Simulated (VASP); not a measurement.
# MnO2 (P-3m1) in VASP: settings compared, part 3 of 3

VASP 6.6.1.

### Step 5. Single point, PBEsol-based global hybrid with 25 % exact exchange, collinear spin, ferromagnetic start

This run uses another cell than the first one, of 10.84 Å³/atom.

POSCAR reads:

```
MnO2
1.0
    2.8565781804      0.0000000000      0.0000000000
   -1.4282890902      2.4738692722      0.0000000000
    0.0000000000      0.0000000000      4.6013740589
Mn O
1 2
Direct
    0.0000000000      0.0000000000      0.5000000000
    0.3333333333      0.6666666667      0.7062925700
    0.6666666667      0.3333333333      0.2937074300
```

INCAR.step1 reads:

```
  PREC = Accurate
  ENCUT = 640
  EDIFF = 1E-5
  ISMEAR = -1
  SIGMA = 0.05
  LREAL = False
  LASPH = True
  NELM = 200
  ALGO = Normal
  ISIF = 2
  LWAVE = True
  LCHARG = False
  ISPIN = 2
  MAGMOM = 4 0 0
  LORBIT = 11
  LMAXMIX = 4
  GGA = PE
  NBANDS = 24
  GGA_COMPAT = False
  KPAR = 8
```

INCAR.step2 reads:

```
  PREC = Accurate
  ENCUT = 640
  EDIFF = 1E-6
  ISMEAR = -1
  SIGMA = 0.05
  LREAL = False
  LASPH = True
  NELM = 200
  ALGO = Normal
  ISIF = 2
  LWAVE = False
  LCHARG = False
  ISPIN = 2
  MAGMOM = 4 0 0
  LORBIT = 11
  LMAXMIX = 4
  GGA = PS
  LHFCALC = True
  AEXX = 0.25
  PRECFOCK = Normal
  ISTART = 1
  NBANDS = 24
  GGA_COMPAT = False
  KPAR = 8
```

KPOINTS reads:

```
regular mesh
0
Gamma
  6 6 3
```

Potentials or basis: VASP PAW PBE potentials, release 64 (Mn_pv, O).

Started as:

```
> cat potpaw_PBE.64/Mn_pv/POTCAR potpaw_PBE.64/O/POTCAR > POTCAR
> cp INCAR.step1 INCAR
> mpirun -np 8 vasp_std > vasp.out
> cp INCAR.step2 INCAR
> mpirun -np 8 vasp_std > vasp.out
```

OUTCAR:

```text
PREC = Accurate
   ENCUT = 640
   EDIFF = 1E-6
   ISMEAR = -1
   LREAL = False
   LASPH = True
   NELM = 200
   ISIF = 2
   ISPIN = 2
   LORBIT = 11
   GGA = PS
   LHFCALC = True
   AEXX = 0.25
   PRECFOCK = Normal
   ISTART = 1

 ion  position               nearest neighbor table
   1  0.000  0.000  0.500-   2 1.90   3 1.90   3 1.90   2 1.90   3 1.90   2 1.90
   2  0.333  0.667  0.706-   1 1.90   1 1.90   1 1.90
   3  0.667  0.333  0.294-   1 1.90   1 1.90   1 1.90

  LATTYP: Found a hexagonal cell.
 ALAT       =     2.8565781804
 C/A-ratio  =     1.6107992739

  Lattice vectors:

 A1 = (   2.8565781804,   0.0000000000,   0.0000000000)
 A2 = (  -1.4282890902,   2.4738692722,   0.0000000000)
 A3 = (   0.0000000000,   0.0000000000,   4.6013740589)

Analysis of symmetry for initial positions (statically):
=====================================================================
 Subroutine PRICEL returns:
 Original cell was already a primitive cell.

 Routine SETGRP: Setting up the symmetry group for a
 hexagonal supercell.

 Subroutine GETGRP returns: Found 12 space group operations
 (whereof 12 operations were pure point group operations)
 out of a pool of 24 trial point group operations.

The static configuration has the point symmetry D_3d.

Analysis of symmetry for dynamics (positions and initial velocities):
=====================================================================
 Subroutine PRICEL returns:
 Original cell was already a primitive cell.

 Routine SETGRP: Setting up the symmetry group for a
 hexagonal supercell.

 Subroutine GETGRP returns: Found 12 space group operations
 (whereof 12 operations were pure point group operations)
 out of a pool of 24 trial point group operations.

The dynamic configuration has the point symmetry D_3d.

Analysis of structural, dynamic, and magnetic symmetry:
=====================================================================
 Subroutine PRICEL returns:
 Original cell was already a primitive cell.

 Routine SETGRP: Setting up the symmetry group for a
 hexagonal supercell.

 Subroutine GETGRP returns: Found 12 space group operations
 (whereof 12 operations were pure point group operations)
 out of a pool of 24 trial point group operations.

The overall configuration has the point symmetry D_3d.

 Subroutine INISYM returns: Found 12 space group operations
 (whereof 12 operations are pure point group operations),
 and found     1 'primitive' translations

----------------------------------------------------------------------------------------

                                     Primitive cell

  volume of cell :      32.5170

  direct lattice vectors                    reciprocal lattice vectors
     2.856578180  0.000000000  0.000000000     0.350069187  0.202112539  0.000000000
    -1.428289090  2.473869272  0.000000000     0.000000000  0.404225078  0.000000000
     0.000000000  0.000000000  4.601374059     0.000000000  0.000000000  0.217326387

  length of vectors
     2.856578180  2.856578180  4.601374059     0.404225078  0.404225078  0.217326387

  position of ions in fractional coordinates (direct lattice)
     0.000000000  0.000000000  0.500000000
     0.333333333  0.666666667  0.706292570
[... 72 lines left out ...]
   LREAL  =      F    real-space projection
   EDIFFG = 0.1E-04   stopping-criterion for IOM
   NSW    =      0    number of steps for IOM
   IBRION =     -1    ionic relax: 0-MD 1-quasi-New 2-CG
   NFREE  =      0    steps in history (QN), initial steepest desc. (CG)
   ISIF   =      2    stress and relaxation
   ISYM   =      3    0-nonsym 1-usesym 2-fastsym
   POTIM  = 0.5000    time-step for ionic-motion
   TEBEG  =    0.0;   TEEND  =   0.0 temperature during run
   PSTRESS=    0.0 pullay stress
   NELECT =      25.0000    total number of electrons
   NUPDOWN=      -1.0000    fix difference up-down
   EMIN   =  10.00;   EMAX   =-10.00  energy-range for DOS
   EFERMI =   0.00;   METHOD = LEGACY
   ISMEAR =    -1;   SIGMA  =   0.05  broadening in eV -4-tet -1-fermi 0-gaus
   EFERMI_NEDOS =   21; number of points for ismear=-14 and -15
   IALGO  =     38    algorithm
   IMIX   =      1    mixing-type and parameters
     AMIX     =   0.40;   BMIX     =  1.00
     AMIX_MAG =   1.60;   BMIX_MAG =  1.00
  volume/ion in A,a.u.               =      10.84        73.15
  Fermi-wavevector in a.u.,A,eV,Ry     =   1.499747  2.834111 30.602787  2.249241
  Thomas-Fermi vector in A             =   2.611337
   LORBIT       =     11    0 simple, 1 ext, 2 COOP (PROOUT), +10 PAW based schemes
   GGA     = PS    functional components
   LHFCALC =     T    Hartree Fock is set to
   PRECFOCK=normal    Normal, Fast or Accurate (Low or Medium for compatibility)
   ENCUT4O =  -1.0   cutoff for four orbital integrals eV
   NKREDX  =     1    reduce k-point grid by
   NKREDY  =     1    reduce k-point grid by
   NKREDZ  =     1    reduce k-point grid by
   AEXX    =    0.2500 exact exchange contribution
   HFSCREEN=    0.0000 screening length (either q_TF or 0.3 A-1)
   HFSCREENC=   0.0000 screening length for correlation (either q_TF or 0.3 A-1)
   ENCUTFOCK=  -1.0 apply spherical cutoff to Coloumb kernel
   IVDW    =     0    specifies the selected vdW correction
   LEPSILON=     F    determine dielectric tensor
   LRPA    =     F    only Hartree local field effects (RPA)
 spin polarized calculation
  energy-cutoff  :      640.00
  volume of cell :       32.52
 maximum number of plane-waves:      1211
  NGX = 18; NGY = 18; NGZ = 30

 number of electron      24.9999996 magnetization       2.9999998

 Free energy of the ion-electron system (eV)
  ---------------------------------------------------
  ext. energy  EPLUGINS =         0.00000000
  ---------------------------------------------------
  free energy    TOTEN  =       -34.89228884 eV

  energy without entropy =      -34.89228884  energy(sigma->0) =      -34.89228884

 E-fermi :   2.2900     XC(G=0):  -8.6773

 val. band max:        1.0082966895   @ k =   0.1667   0.1667   0.0000
 cond. band min:       5.1247535255   @ k =   0.0000   0.3333   0.3333
 fundamental gap:      4.1164568360
 Fermi energy:         2.2899704618

 spin component 1

 k-point     1 :       0.0000    0.0000    0.0000
  band No.  band energies     occupation
      1     -52.9529      1.00000
      2     -52.9098      1.00000
      3     -52.9098      1.00000
      4     -19.5866      1.00000
      5     -17.0298      1.00000
      6      -5.8305      1.00000
[... 448 lines left out ...]
     23      24.0117      0.00000
     24      29.2885      0.00000
 Fermi energy:         2.2899704618

 spin component 2

 k-point     1 :       0.0000    0.0000    0.0000
  band No.  band energies     occupation
      1     -48.3829      1.00000
      2     -48.3829      1.00000
      3     -48.1859      1.00000
      4     -19.5794      1.00000
      5     -17.1033      1.00000
      6      -4.1907      1.00000
[... 448 lines left out ...]
     23      24.9470      0.00000
     24      30.1644      0.00000

------------------------ aborting loop because EDIFF is reached ----------------------------------------

  FORCE on cell =-STRESS in cart. coord.  units (eV):
  Direction    XX          YY          ZZ          XY          YZ          ZX
  --------------------------------------------------------------------------------------
  -------------------------------------------------------------------------------------
  Total       -1.5989045     -1.5989045     -1.0462955     -0.0000000      0.0000000      0.0000000
  in kB      -78.7812189    -78.7812189    -51.5530691     -0.0000000      0.0000000      0.0000000
  external PRESSURE =     -69.7051689 kB  Pullay stress =       0.0000000 kB

 VOLUME and BASIS-vectors are now :
 -----------------------------------------------------------------------------
  energy-cutoff  :      640.00
  volume of cell :       32.52
      direct lattice vectors                 reciprocal lattice vectors
     2.856578180  0.000000000  0.000000000     0.350069187  0.202112539  0.000000000
    -1.428289090  2.473869272  0.000000000     0.000000000  0.404225078  0.000000000
     0.000000000  0.000000000  4.601374059     0.000000000  0.000000000  0.217326387

 POSITION                                       TOTAL-FORCE (eV/Angst)
 -----------------------------------------------------------------------------------
      0.00000      0.00000      2.30069         0.000000      0.000000      0.000000
     -0.00000      1.64925      3.24992         0.000000      0.000000     -0.610029
      1.42829      0.82462      1.35146        -0.000000      0.000000      0.610029
 -----------------------------------------------------------------------------------
    total drift:                               -0.000000     -0.000000      0.000000

  FREE ENERGIE OF THE ION-ELECTRON SYSTEM (eV)
  ---------------------------------------------------
  free  energy   TOTEN  =       -34.8922888413 eV

  energy  without entropy=      -34.8922888413  energy(sigma->0) =      -34.89228884

 total charge

# of ion       s       p       d       tot
------------------------------------------
    1        0.382   6.502   4.811  11.695
    2        1.577   3.446   0.000   5.023
    3        1.577   3.446   0.000   5.023
--------------------------------------------------
tot          3.536  13.394   4.811  21.740

 magnetization (x)

# of ion       s       p       d       tot
------------------------------------------
    1        0.034   0.044   2.976   3.054
    2        0.001  -0.048   0.000  -0.046
    3        0.001  -0.048   0.000  -0.046
--------------------------------------------------
tot          0.037  -0.052   2.976   2.961
```

It took 14 min on 8 MPI ranks of AMD EPYC 7R13 (Zen 3), shared host; peak memory 0.19 GiB.

What came out:

| Quantity | Value |
| --- | --- |
| Free energy | -34.8923 eV |
| Pressure | -7.0 GPa |
| Largest force | 0.610 eV/Å |
| Band gap on the k mesh | 4.12 eV (least direct gap 4.44 eV) |
| Net moment | 3.00 μB per cell |
| Site moments | Mn +3.05; O -0.05 μB |
| Valence electrons inside the program's atomic spheres | Mn 11.70; O 5.02 |

Forces in eV/Å, atoms in the order of the input:
```
Mn   0.000  0.000  0.000
O    0.000  0.000 -0.610
O    0.000  0.000  0.610
```

Caveat: the k points lie up to 0.46 Å⁻¹ apart; the PAW data sets were made with another functional, which shifts forces and pressure a little; a cell with one magnetic atom can't hold antiferromagnetic order, which such compounds often take.

### Step 6. Single point, LDA, collinear spin, ferromagnetic start

This run uses another cell than the first one, of 10.84 Å³/atom.

INCAR reads:

```
ALGO = Normal
EDIFF = 1E-6
ENCUT = 700
GGA = CA
GGA_COMPAT = F
ISIF = 2
ISMEAR = -1
ISPIN = 2
LASPH = T
LCHARG = F
LMAXMIX = 4
LORBIT = 11
LREAL = F
LWAVE = F
MAGMOM = 4 0 0
NBANDS = 24
NELM = 200
PREC = Accurate
SIGMA = 0.05
```

KPOINTS reads:

```
k-points
0
Gamma
  11 11 6
```

POSCAR is that of step 5.

Potentials or basis: VASP PAW LDA potentials, release 64 (Mn_sv, O).

Started as:

```
> cat potpaw_LDA.64/Mn_sv/POTCAR potpaw_LDA.64/O/POTCAR > POTCAR
> mpirun -np 1 vasp_std > vasp.out
```

OUTCAR:

```text
EDIFF = 1E-6
   ENCUT = 700
   GGA = CA
   ISIF = 2
   ISMEAR = -1
   ISPIN = 2
   LASPH = T
   LORBIT = 11
   LREAL = F
   NELM = 200
   PREC = Accurate

 ion  position               nearest neighbor table
   1  0.000  0.000  0.500-   2 1.90   3 1.90   3 1.90   2 1.90   3 1.90   2 1.90
   2  0.333  0.667  0.706-   1 1.90   1 1.90   1 1.90
   3  0.667  0.333  0.294-   1 1.90   1 1.90   1 1.90

  LATTYP: Found a hexagonal cell.
 ALAT       =     2.8565781804
 C/A-ratio  =     1.6107992739

  Lattice vectors:

 A1 = (   2.8565781804,   0.0000000000,   0.0000000000)
 A2 = (  -1.4282890902,   2.4738692722,   0.0000000000)
 A3 = (   0.0000000000,   0.0000000000,   4.6013740589)

[... 1513 lines left out ...]
  energy-cutoff  :      700.00
  volume of cell :       32.52
      direct lattice vectors                 reciprocal lattice vectors
     2.856578180  0.000000000  0.000000000     0.350069187  0.202112539  0.000000000
    -1.428289090  2.473869272  0.000000000     0.000000000  0.404225078  0.000000000
     0.000000000  0.000000000  4.601374059     0.000000000  0.000000000  0.217326387

 POSITION                                       TOTAL-FORCE (eV/Angst)
 -----------------------------------------------------------------------------------
      0.00000      0.00000      2.30069        -0.000000      0.000000      0.000000
     -0.00000      1.64925      3.24992        -0.000000     -0.000000     -0.530991
      1.42829      0.82462      1.35146         0.000000      0.000000      0.530991
 -----------------------------------------------------------------------------------
    total drift:                                0.000000     -0.000000     -0.000000

  FREE ENERGIE OF THE ION-ELECTRON SYSTEM (eV)
  ---------------------------------------------------
  free  energy   TOTEN  =       -26.2761256778 eV

  energy  without entropy=      -26.2757117629  energy(sigma->0) =      -26.27591872

 total charge

# of ion       s       p       d       tot
------------------------------------------
    1        2.207   6.112   4.485  12.805
    2        1.566   3.396   0.000   4.963
    3        1.566   3.396   0.000   4.963
--------------------------------------------------
tot          5.340  12.905   4.485  22.730

 magnetization (x)

# of ion       s       p       d       tot
------------------------------------------
    1        0.021   0.016   2.637   2.674
    2        0.004   0.056   0.000   0.061
    3        0.004   0.056   0.000   0.061
--------------------------------------------------
tot          0.029   0.129   2.637   2.795
```

stdout:

```text
POSCAR found type information on POSCAR MnO
 POSCAR found :  2 types and       3 ions
 scaLAPACK will be used
 LDA part: xc-table for (Slater(with rela. corr.)+CA(PZ))
 , standard interpolation
 POSCAR, INCAR and KPOINTS ok, starting setup
 FFT: planning ... GRIDC
 FFT: planning ... GRID_SOFT
 FFT: planning ... GRID
 WAVECAR not read
 entering main loop
```

It took 5.4 min on 1 thread of AMD EPYC 7R43 (Zen 3), shared host; peak memory 0.23 GiB.

Results:

| Property | Result |
| --- | --- |
| Free energy | -26.2761 eV |
| Pressure | -8.8 GPa |
| Largest force | 0.531 eV/Å |
| Band gap on the k mesh | 0.33 eV (least direct gap 0.36 eV) |
| Net moment | 3.00 μB per cell |
| Site moments | Mn +2.67; O +0.06 μB |
| Valence electrons inside the program's atomic spheres | Mn 12.80; O 4.96 |

Forces in eV/Å, atoms in the order of the input:
```
Mn   0.000  0.000  0.000
O    0.000  0.000 -0.531
O    0.000  0.000  0.531
```

Stress tensor (GPa, compression positive):
```
-10.02   0.00   0.00
  0.00 -10.02   0.00
  0.00   0.00  -6.49
```

Caveat: the cell stands under tension; a cell with one magnetic atom can't hold antiferromagnetic order, which such compounds often take. A k mesh can miss the band edges.

### Step 7. Overview

```csv
level,potentials or basis,cell,k mesh,cutoff (eV),grid for exact exchange (PRECFOCK),share of exact exchange,second try,gap on the mesh (eV),pressure (GPa),moment (μB),largest force (eV/Å)
revPBE+D3(BJ),"VASP PAW PBE potentials, release 64 (Mn_pv, O)","a = 2.874, b = 2.874, c = 4.562 Å, angles 90.0, 90.0, 120.0°, 3 atoms, atomic positions A",11 × 11 × 6,520,-,-,-,0.97,1.0,3.00,0.09
r2SCAN,"VASP PAW PBE potentials, release 64 (Mn_sv, O)","a = 2.875, b = 2.875, c = 4.632 Å, angles 90.0, 90.0, 120.0°, 3 atoms, atomic positions B",11 × 11 × 6,770,-,-,-,1.99,-4.6,3.00,0.37
PBEsol,"VASP PAW PBE potentials, release 64 (Mn_sv, O)","a = 2.798, b = 2.798, c = 4.507 Å, angles 90.0, 90.0, 120.0°, 3 atoms, atomic positions B",11 × 11 × 6,700,-,-,-,0.48,11.4,3.00,0.79
PBEsol-based global hybrid with 25 % exact exchange,"VASP PAW PBE potentials, release 64 (Mn_pv, O)","a = 2.857, b = 2.857, c = 4.601 Å, angles 90.0, 90.0, 120.0°, 3 atoms, atomic positions B",6 × 6 × 3,640,Normal,0.25,timeout,4.12,-7.0,3.00,0.61
LDA,"VASP PAW LDA potentials, release 64 (Mn_sv, O)","a = 2.857, b = 2.857, c = 4.601 Å, angles 90.0, 90.0, 120.0°, 3 atoms, atomic positions B",11 × 11 × 6,700,-,-,-,0.33,-8.8,3.00,0.53
```

Alike in all rows: task single point; spin collinear, ferromagnetic start; smearing fermi-dirac 0.05 eV.

Caveats: some runs use coarse meshes; a cell with one magnetic atom can't hold antiferromagnetic order, which such compounds often take; the PAW data sets were made with another functional, which shifts forces and pressure a little (at least some runs); the cell stands under tension (at least some runs); the cell stands under pressure (at least some runs).

Absolute energies hang on the potentials; compare differences alone.
